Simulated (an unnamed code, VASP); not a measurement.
# Zr3Si2F in VASP and in the unnamed code

```
Zr Si F
1.0
     2.85860    0.00000    0.00000
     0.00000    2.85860    0.00000
     0.00000    0.00000   13.39532
Zr Si F
3 2 1
Direct
  0.00000 0.00000 0.35582
  0.00000 0.00000 0.64418
  0.50000 0.50000 0.00000
  0.50000 0.00000 0.18133
  0.00000 0.50000 0.81867
  0.50000 0.50000 0.50000
```

Change from the starting cell: species swapped into the CsLi2I3 type (P-4m2, No. 115).

Alike in both runs: functional PBE; k mesh 14 × 14 × 4; occupations gaussian, width 0.1 eV; no spin polarisation.

The unnamed code relaxed the structure, and its values are those at the end. VASP's run is a single point on that final structure, the one shown.

|  | VASP | unnamed code |
| --- | --- | --- |
| version | VASP 6.6.1 | unnamed code |
| potentials or method | VASP PAW PBE potentials, release 64 (Zr_sv, Si, F) | scalar-relativistic, plane waves, PAW |
| plane-wave cutoff (eV) | 520 | 420 |
| valence electrons in the cell | 51 | 51 |

```csv
,VASP,unnamed code,unnamed code less VASP
gap on the k mesh at the Fermi level (eV),none,none,-
pressure (GPa),0.0,0.0,0.00
```

A gap of «none» marks a metal or a gap that the smearing closes.

Cost of the runs:

|  | VASP | unnamed code |
| --- | --- | --- |
| wall time | not given | 248 s |
| run on | 1 core | 1 thread |
| processor | Intel Xeon 6975P-C (Granite Rapids) | Arm Neoverse V1 |
| launch command | `mpirun -np 1 vasp_std > vasp.out` | `dft run input.yaml --threads 1 --pin off --max-ram 2560MiB --backend cpu --events-out ev --progress --plain --runs-dir out` |

Each time is that of a single run on a shared host, so it is rough. The unnamed code's time covers its whole relaxation, of 6 steps. The unnamed code was a development build. These times show the scale of the cost.
